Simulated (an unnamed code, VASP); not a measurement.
**Sb in VASP and in the unnamed code**

```
CELL_PARAMETERS angstrom
2.17211 1.25407 3.74400
-2.17211 1.25407 3.74400
0.00000 -2.50813 3.74400
ATOMIC_POSITIONS crystal
Sb 0.23364 0.23364 0.23364
Sb 0.76636 0.76636 0.76636
```

Change from the starting cell: equal xx and yy strain of +1 %, PAW files.

Alike in both runs: task electric field gradients; functional LDA; k mesh 12 × 12 × 12; occupations fermi-dirac, width 0.03 eV; no spin polarisation.

|  | VASP | unnamed code |
| --- | --- | --- |
| version | VASP 6.6.1 | unnamed code |
| potentials or method | VASP PAW LDA potentials, release 64 (Sb) | PAW with the unnamed code's default frozen-core files, scalar-relativistic |
| plane-wave cutoff (eV) | 520 | 420 |
| valence electrons in the cell | 10 | 30 |

```tsv
	VASP	unnamed code	unnamed code less VASP
pressure (GPa)	-1.8	-2.0	-0.24
traceless stress, the component that is largest in VASP (GPa)	0.11	0.18	+0.070
rms of the force components (eV/Å)	0.032	0.004	-0.0284
size of Vzz on the site where it differs most (V/Å²)	46.2	49.6	+3.40
```

LDA's correlation is that of Perdew and Zunger in VASP and of Perdew and Wang (1992) in the unnamed code. Atom by atom the forces differ by 0.036 eV/Å (rms over components). VASP's potentials hold 10 valence electrons a cell and the unnamed code's 30, so a difference there can come from the potentials and not from the codes.

Spin-orbit coupling is off throughout.

Run times:

|  | VASP | unnamed code |
| --- | --- | --- |
| wall time | not given | 16 s |
| run on | 1 core | 1 thread |
| processor | AMD EPYC 7R13 (Zen 3) | Arm Neoverse V1 |
| launch command | `mpirun -np 1 vasp_std > vasp.out` | `dft run input.yaml --threads 1 --pin off --max-ram 3072MiB --backend cpu --events-out ev --progress --plain --runs-dir out` |

Each run was timed once on a host shared with other jobs, which can slow it. A time includes anything else that the run computed. The unnamed code was a development build.
